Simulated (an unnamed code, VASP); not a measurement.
BeB107N107: VASP beside the unnamed code

```
B N Be
1.0
    10.87233    0.00000    0.00000
     0.00000    0.00000  -10.87233
     0.00000   10.87233    0.00000
B N Be
107 107 1
Direct
  0.99970 0.00017 0.99999
  0.99992 0.16695 0.16670
  0.16651 0.00038 0.16671
  0.16650 0.16695 0.00011
  0.99991 0.00038 0.33329
  0.99984 0.16715 0.50008
  0.16670 0.00031 0.50009
  0.16667 0.16712 0.33345
  0.99978 0.00025 0.66676
  0.99970 0.16671 0.83348
  0.16627 0.00016 0.83349
  0.16609 0.16655 0.66721
  0.99989 0.33347 0.00002
  0.99980 0.50043 0.16658
  0.16671 0.33376 0.16664
  0.16629 0.50054 0.00014
  0.99984 0.33375 0.33348
  0.99955 0.50034 0.49999
  0.16633 0.33392 0.50026
  0.16608 0.50089 0.33287
  0.99955 0.33365 0.66668
  0.99971 0.50019 0.83314
  0.16632 0.33326 0.83353
  0.16652 0.50010 0.66644
  0.99956 0.66692 0.99982
  0.99971 0.83367 0.16651
  0.16626 0.66716 0.16649
  0.16629 0.83367 0.00000
  0.99970 0.66716 0.33305
  0.99988 0.83371 0.49981
  0.16629 0.66723 0.49958
  0.16649 0.83378 0.33328
  0.99971 0.66680 0.66653
  0.99955 0.83348 0.83326
  0.16630 0.66713 0.83347
  0.16628 0.83382 0.66688
  0.33304 0.00035 0.00003
  0.33332 0.16715 0.16664
  0.50000 0.00026 0.16658
  0.50010 0.16674 0.00016
  0.33333 0.00032 0.33347
  0.33348 0.16680 0.50026
  0.49991 0.00002 0.49997
  0.50046 0.16652 0.33286
  0.33322 0.00002 0.66667
  0.33282 0.16678 0.83353
  0.49976 0.00018 0.83314
  0.49966 0.16699 0.66643
  0.33358 0.33401 0.99972
  0.33321 0.50034 0.16635
  0.49990 0.33364 0.16635
  0.49979 0.50023 0.99949
  0.33349 0.33394 0.33313
  0.32950 0.50347 0.49634
  0.50308 0.32989 0.49627
  0.49964 0.50008 0.33334
  0.32960 0.33010 0.66965
  0.33343 0.50198 0.83343
  0.50155 0.33387 0.83344
  0.33289 0.66712 0.99998
  0.33304 0.83370 0.16667
  0.49975 0.66680 0.16651
  0.49954 0.83359 0.99990
  0.33280 0.66722 0.33309
  0.33356 0.83340 0.50033
  0.50154 0.66712 0.50020
  0.50010 0.83382 0.33306
  0.33343 0.66711 0.66831
  0.33289 0.83366 0.83344
  0.49823 0.66619 0.83251
  0.49979 0.83316 0.66656
  0.66647 0.00002 0.99982
  0.66670 0.16671 0.16649
  0.83319 0.00018 0.16651
  0.83320 0.16673 0.99999
  0.66670 0.00016 0.33304
  0.66678 0.16674 0.49956
  0.83324 0.00034 0.49980
  0.83331 0.16694 0.33328
  0.66636 0.00018 0.66652
  0.66668 0.16675 0.83347
  0.83302 0.00002 0.83325
  0.83336 0.16674 0.66686
  0.66667 0.33332 0.99999
  0.66635 0.50018 0.16652
  0.83324 0.33346 0.16667
  0.83312 0.49999 0.99991
  0.66677 0.33323 0.33309
  0.66668 0.50197 0.50021
  0.83293 0.33400 0.50033
  0.83336 0.50053 0.33307
  0.66667 0.33387 0.66829
  0.66573 0.49868 0.83252
  0.83320 0.33332 0.83344
  0.83270 0.50023 0.66656
  0.66601 0.66647 0.99936
  0.66647 0.83349 0.16634
  0.83303 0.66692 0.16635
  0.83290 0.83336 0.99970
  0.66668 0.66712 0.33309
  0.66667 0.83366 0.49965
  0.83320 0.66711 0.49966
  0.83321 0.83367 0.33307
  0.66573 0.66619 0.66501
  0.66601 0.83303 0.83280
  0.83256 0.66647 0.83280
  0.83312 0.83358 0.66633
  0.08334 0.08379 0.25011
  0.08336 0.25031 0.08345
  0.24986 0.08381 0.08345
  0.25007 0.25053 0.25035
  0.08342 0.08387 0.58330
  0.08356 0.25053 0.41685
  0.25007 0.08402 0.41685
  0.25079 0.25125 0.58327
  0.08318 0.08363 0.91673
  0.08328 0.25024 0.74995
  0.24978 0.08373 0.74995
  0.24992 0.25037 0.91647
  0.08342 0.41698 0.25020
  0.08292 0.58362 0.08347
  0.24981 0.41697 0.08337
  0.24978 0.58362 0.25006
  0.08320 0.41691 0.58324
  0.08328 0.58363 0.41656
  0.25082 0.41694 0.41761
  0.25079 0.58239 0.58342
  0.08333 0.41689 0.91647
  0.08339 0.58342 0.74975
  0.25080 0.41708 0.74872
  0.24870 0.58361 0.91751
  0.08318 0.75040 0.24996
  0.08311 0.91705 0.08338
  0.24958 0.75045 0.08352
  0.24986 0.91712 0.25013
  0.08332 0.75015 0.58322
  0.08336 0.91712 0.41664
  0.24991 0.75014 0.41669
  0.24981 0.91704 0.58329
  0.08285 0.75037 0.91670
  0.08292 0.91714 0.74995
  0.24869 0.75118 0.74994
  0.24958 0.91720 0.91678
  0.41652 0.08387 0.25020
  0.41651 0.25026 0.08337
  0.58316 0.08336 0.08348
  0.58317 0.25023 0.25006
  0.41645 0.08365 0.58323
  0.41649 0.25127 0.41761
  0.58318 0.08372 0.41656
  0.58196 0.25124 0.58340
  0.41643 0.08378 0.91647
  0.41664 0.25128 0.74869
  0.58297 0.08384 0.74975
  0.58316 0.24914 0.91752
  0.41645 0.41691 0.24999
  0.41632 0.58361 0.08334
  0.58315 0.41678 0.08335
  0.58295 0.58341 0.25019
  0.41660 0.58239 0.41760
  0.58193 0.41706 0.41761
  0.58596 0.58640 0.57822
  0.41656 0.41701 0.91657
  0.41146 0.58642 0.75273
  0.58598 0.41190 0.75274
  0.58269 0.58315 0.91623
  0.41643 0.75014 0.25010
  0.41638 0.91719 0.08352
  0.58299 0.75014 0.08323
  0.58316 0.91714 0.24969
  0.41655 0.75025 0.58333
  0.41651 0.91704 0.41659
  0.58316 0.75118 0.41548
  0.58316 0.91701 0.58311
  0.41609 0.75092 0.91724
  0.41632 0.91702 0.74993
  0.58270 0.74992 0.74948
  0.58300 0.91690 0.91648
  0.74995 0.08362 0.24996
  0.75001 0.25003 0.08352
  0.91660 0.08356 0.08338
  0.91668 0.25031 0.25013
  0.74971 0.08377 0.58321
  0.74970 0.25036 0.41669
  0.91668 0.08381 0.41664
  0.91660 0.25026 0.58329
  0.74992 0.08330 0.91670
  0.75074 0.24915 0.74994
  0.91670 0.08336 0.74995
  0.91675 0.25003 0.91678
  0.74969 0.41688 0.25010
  0.74969 0.58345 0.08323
  0.91674 0.41684 0.08351
  0.91670 0.58362 0.24969
  0.74981 0.41700 0.58333
  0.75073 0.58360 0.41548
  0.91659 0.41696 0.41658
  0.91656 0.58361 0.58311
  0.75047 0.41655 0.91725
  0.74946 0.58316 0.74949
  0.91657 0.41678 0.74994
  0.91645 0.58346 0.91648
  0.74992 0.75036 0.24963
  0.74981 0.91683 0.08317
  0.91638 0.75026 0.08316
  0.91660 0.91705 0.24989
  0.75048 0.75092 0.58289
  0.75001 0.91719 0.41636
  0.91675 0.75045 0.41636
  0.91675 0.91719 0.58318
  0.74956 0.75002 0.91634
  0.74970 0.91690 0.74979
  0.91645 0.75014 0.74979
  0.91638 0.91683 0.91659
  0.49842 0.49884 0.66519
```

Alike in both runs: functional PBE; k mesh 1 × 1 × 1; no spin polarisation.

The unnamed code relaxed the structure, and its values are those at the end. VASP's run is a single point on that final structure, the one shown.

|  | VASP | unnamed code |
| --- | --- | --- |
| version | VASP 6.6.1 | unnamed code |
| potentials or method | VASP PAW PBE potentials, release 64 (B, N, Be) | plane-wave PAW DFT |
| plane-wave cutoff (eV) | 520 | 420 |
| occupations | gaussian, width 0.01 eV | fixed |
| valence electrons in the cell | 858 | 858 |

|  | VASP | unnamed code | unnamed code less VASP |
| --- | --- | --- | --- |
| gap on the k mesh at the Fermi level (eV) | 4.30 | 4.30 | 0.000 |
| rms of the force components (eV/Å) | 0.005 | 0.005 | -0.0006 |

Time and hardware:

- unnamed code: 55 s of wall time on 8 threads of an Arm Neoverse V1, started by `dft run input.yaml --threads 8 --pin off --max-ram 19783MiB --backend cpu --events-out ev --progress --plain --runs-dir out`.

Each run was timed once on a host shared with other jobs, which can slow it. The unnamed code's time covers its whole relaxation, of 4 steps. The unnamed code was a development build. These times show the scale of the cost.
